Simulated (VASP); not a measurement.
# As2Pb3 (an interface model) in VASP: single point with PBE+D3(BJ)

Aim: the single point of As2Pb3 (an interface model) with PBE+D3(BJ).

Program: VASP 6.6.1. These are calculated values, not measurements. Logs are shortened: lines on timing, memory, paths and dates and some standing lists are left out, and cuts for length are marked.

### 1 The cell of the first run

The cell holds layers of an interface, 5 atoms: a = 3.571 Å, b = 3.571 Å, c = 24.026 Å, α = 90.00°, β = 90.00°, γ = 120.00°.

### 2 Single point, PBE+D3(BJ)

INCAR

```
SYSTEM = As2Pb3
PREC = Accurate
ENCUT = 400
EDIFF = 1E-6
ISMEAR = 1
SIGMA = 0.1
LREAL = .False.
LASPH = .True.
NELM = 120
ALGO = Normal
ISIF = 2
LWAVE = .False.
LCHARG = .False.
LDIPOL = .True.
IDIPOL = 3
DIPOL = 0.5 0.5 0.513
GGA = PE
IVDW = 12
NBANDS = 34
GGA_COMPAT = .False.
NELMDL = -8
```

KPOINTS

```
Automatic mesh
0
Gamma
  12 12 1
  0 0 0
```

POSCAR

```
As2Pb3
1.0
    3.5708955074      0.0000000000      0.0000000000
   -1.7854477537      3.0924862237      0.0000000000
    0.0000000000      0.0000000000     24.0261921965
Pb As
3 2
Direct
    0.0000000000      0.0000000000      0.2913487057
    0.6666666667      0.3333333333      0.4013671189
    0.3333333333      0.6666666667      0.5175198830
    0.3333333333      0.6666666667      0.6479775488
    0.6666666667      0.3333333333      0.7060832450
```

Potentials or basis: VASP PAW PBE potentials, release 64 (Pb_d, As).

Command:

```console
$ cat potpaw_PBE.64/Pb_d/POTCAR potpaw_PBE.64/As/POTCAR > POTCAR
$ mpirun -np 1 vasp_std > vasp.out
```

OUTCAR:

```text
SYSTEM = As2Pb3
   PREC = Accurate
   ENCUT = 400
   EDIFF = 1E-6
   ISMEAR = 1
   LREAL = .False.
   LASPH = .True.
   NELM = 120
   ISIF = 2
   GGA = PE
   IVDW = 12
   NELMDL = -8
 IVDW          = 12

 ion  position               nearest neighbor table
   1  0.000  0.000  0.291-   2 3.35   2 3.35   2 3.35
   2  0.667  0.333  0.401-   1 3.35   1 3.35   1 3.35   3 3.47   3 3.47   3 3.47
   3  0.333  0.667  0.518-   4 3.13   2 3.47   2 3.47   2 3.47
   4  0.333  0.667  0.648-   5 2.49   5 2.49   5 2.49   3 3.13
   5  0.667  0.333  0.706-   4 2.49   4 2.49   4 2.49

  LATTYP: Found a hexagonal cell.
 ALAT       =     3.5708955074
 C/A-ratio  =     6.7283380728

  Lattice vectors:

 A1 = (   3.5708955074,   0.0000000000,   0.0000000000)
 A2 = (  -1.7854477537,   3.0924862237,   0.0000000000)
 A3 = (   0.0000000000,   0.0000000000,  24.0261921965)

Analysis of symmetry for initial positions (statically):
=====================================================================
 Subroutine PRICEL returns:
 Original cell was already a primitive cell.

 Routine SETGRP: Setting up the symmetry group for a
 hexagonal supercell.

 Subroutine GETGRP returns: Found  6 space group operations
 (whereof  6 operations were pure point group operations)
 out of a pool of 24 trial point group operations.

The static configuration has the point symmetry C_3v.

Analysis of symmetry for dynamics (positions and initial velocities):
=====================================================================
 Subroutine PRICEL returns:
 Original cell was already a primitive cell.

 Routine SETGRP: Setting up the symmetry group for a
 hexagonal supercell.

 Subroutine GETGRP returns: Found  6 space group operations
 (whereof  6 operations were pure point group operations)
 out of a pool of 24 trial point group operations.

The dynamic configuration has the point symmetry C_3v.

 Subroutine INISYM returns: Found  6 space group operations
 (whereof  6 operations are pure point group operations),
 and found     1 'primitive' translations

----------------------------------------------------------------------------------------

                                     Primitive cell

  volume of cell :     265.3199

  direct lattice vectors                    reciprocal lattice vectors
     3.570895507  0.000000000  0.000000000     0.280041798  0.161682208  0.000000000
    -1.785447754  3.092486224  0.000000000     0.000000000  0.323364415  0.000000000
     0.000000000  0.000000000 24.026192196     0.000000000  0.000000000  0.041621244

  length of vectors
     3.570895507  3.570895507 24.026192196     0.323364415  0.323364415  0.041621244

[... 92 lines left out ...]
   NUPDOWN=      -1.0000    fix difference up-down
   EMIN   =  10.00;   EMAX   =-10.00  energy-range for DOS
   EFERMI =   0.00;   METHOD = LEGACY
   ISMEAR =     1;   SIGMA  =   0.10  broadening in eV -4-tet -1-fermi 0-gaus
   EFERMI_NEDOS =   21; number of points for ismear=-14 and -15
   IALGO  =     38    algorithm
   IMIX   =      4    mixing-type and parameters
     AMIX     =   0.40;   BMIX     =  1.00
     AMIX_MAG =   1.60;   BMIX_MAG =  1.00
  volume/ion in A,a.u.               =      53.06       358.09
  Fermi-wavevector in a.u.,A,eV,Ry     =   0.950939  1.797014 12.303544  0.904285
  Thomas-Fermi vector in A             =   2.079363
   LORBIT       =      0    0 simple, 1 ext, 2 COOP (PROOUT), +10 PAW based schemes
   GGA     = PE    functional components
   LHFCALC =     F    Hartree Fock is set to
   AEXX    =    0.0000 exact exchange contribution
   IVDW    =    12    specifies the selected vdW correction
   LEPSILON=     F    determine dielectric tensor
   LRPA    =     F    only Hartree local field effects (RPA)
 non-spin polarized calculation
 Methfessel and Paxton  Order N= 1 SIGMA  =   0.10
  energy-cutoff  :      400.00
  volume of cell :      265.32
 maximum number of plane-waves:      4852
 NGX is ok and might be reduce to    24
   NGX = 11   NGY = 11   NGZ = 79

 dipolmoment           0.000000      0.000000     -0.005902 electrons x Angstroem

 number of electron      51.9999988 magnetization

 dipolmoment           0.000000      0.000000      0.015260 electrons x Angstroem

 Free energy of the ion-electron system (eV)
  ---------------------------------------------------
  ext. energy  EPLUGINS =         0.00000000
  ---------------------------------------------------
  free energy    TOTEN  =       -19.67976056 eV

  energy without entropy =      -19.67690979  energy(sigma->0) =      -19.67881030

 E-fermi :   1.4700     XC(G=0):  -5.7871

 val. band max:        1.4601804719   @ k =   0.3333   0.0833   0.0000
 cond. band min:       1.4787544056   @ k =   0.4167   0.0000   0.0000
 fundamental gap:      0.0185739337
 Fermi energy:         1.4700027308

 k-point     1 :       0.0000    0.0000    0.0000
  band No.  band energies     occupation
      1     -15.5831      2.00000
      2     -15.5070      2.00000
      3     -15.5015      2.00000
      4     -15.5015      2.00000
      5     -15.4726      2.00000
      6     -15.4726      2.00000
[... 692 lines left out ...]
     33       4.3232      0.00000
     34       5.1729      0.00000

------------------------ aborting loop because EDIFF is reached ----------------------------------------

 vacuum level on the upper side and lower side of the slab       (xc-potential included)         0.026        -0.246

 Edisp (eV)   -1.57618

 E8    (eV) :    -0.7715

  FORCE on cell =-STRESS in cart. coord.  units (eV):
  Direction    XX          YY          ZZ          XY          YZ          ZX
  --------------------------------------------------------------------------------------
  -------------------------------------------------------------------------------------
  Total      -0.82044    -0.82044     0.03096     0.00000     0.00000     0.00000
  in kB      -4.95434    -4.95434     0.18697     0.00000     0.00000     0.00000
  external pressure =       -3.24 kB  Pullay stress =        0.00 kB

 VOLUME and BASIS-vectors are now :
 -----------------------------------------------------------------------------
  energy-cutoff  :      400.00
  volume of cell :      265.32
      direct lattice vectors                 reciprocal lattice vectors
     3.570895507  0.000000000  0.000000000     0.280041798  0.161682208  0.000000000
    -1.785447754  3.092486224  0.000000000     0.000000000  0.323364415  0.000000000
     0.000000000  0.000000000 24.026192196     0.000000000  0.000000000  0.041621244

 POSITION                                       TOTAL-FORCE (eV/Angst)
 -----------------------------------------------------------------------------------
      0.00000      0.00000      7.00000        -0.000000     -0.000000      0.003624
      1.78545      1.03083      9.64332         0.000000      0.000000     -0.009753
     -0.00000      2.06166     12.43403        -0.000000      0.000000      0.004265
     -0.00000      2.06166     15.56843         0.000000     -0.000000     -0.070279
      1.78545      1.03083     16.96449         0.000000     -0.000000      0.072143
 -----------------------------------------------------------------------------------
    total drift:                                0.000000      0.000000      0.000097

  FREE ENERGIE OF THE ION-ELECTRON SYSTEM (eV)
  ---------------------------------------------------
  free  energy   TOTEN  =       -21.2559425969 eV

  energy  without entropy=      -21.2530918331  energy(sigma->0) =      -21.25499234

 vacuum level on the upper side and lower side of the slab         5.388         5.089
```

OSZICAR:

```text
N       E                     dE             d eps       ncg     rms          rms(c)
DAV:   1     0.499766393314E+03    0.49977E+03   -0.20538E+04  1380   0.116E+03
DAV:   2     0.296741900243E+02   -0.47009E+03   -0.46035E+03  1412   0.361E+02
DAV:   3    -0.177583941968E+02   -0.47433E+02   -0.46924E+02  1638   0.152E+02
DAV:   4    -0.197498817954E+02   -0.19915E+01   -0.19854E+01  1590   0.402E+01
[... 19 lines left out ...]
DAV:  24    -0.196797427091E+02   -0.23173E-04   -0.32640E-06  1058   0.840E-03    0.129E-03
DAV:  25    -0.196797497499E+02   -0.70408E-05   -0.48088E-07  1024   0.569E-03    0.948E-04
DAV:  26    -0.196797583837E+02   -0.86338E-05   -0.87428E-07   940   0.960E-03    0.312E-04
DAV:  27    -0.196797598602E+02   -0.14765E-05   -0.12807E-07   964   0.239E-03    0.227E-04
DAV:  28    -0.196797605581E+02   -0.69783E-06   -0.98257E-08   906   0.138E-03
   1 F= -.21255943E+02 E0= -.21254992E+02  d E =-.285076E-02
```

It took 4.3 min on 1 thread of Intel Xeon (Emerald Rapids), shared host; peak memory 0.34 GiB.

Results:

- Free energy: -21.2559 eV
- Largest force: 0.072 eV/Å
- Band gap on the k mesh: zero (bands 26 and 27 overlap by 2.54 eV)
- Dispersion energy per atom: -0.315 eV

Forces in eV/Å, atoms in the order of the input:
```
Pb   0.000  0.000  0.004
Pb   0.000  0.000 -0.010
Pb   0.000  0.000  0.004
As   0.000  0.000 -0.070
As   0.000  0.000  0.072
```

Caveat: spin-orbit coupling is left out, which moves the levels of the heavy elements.
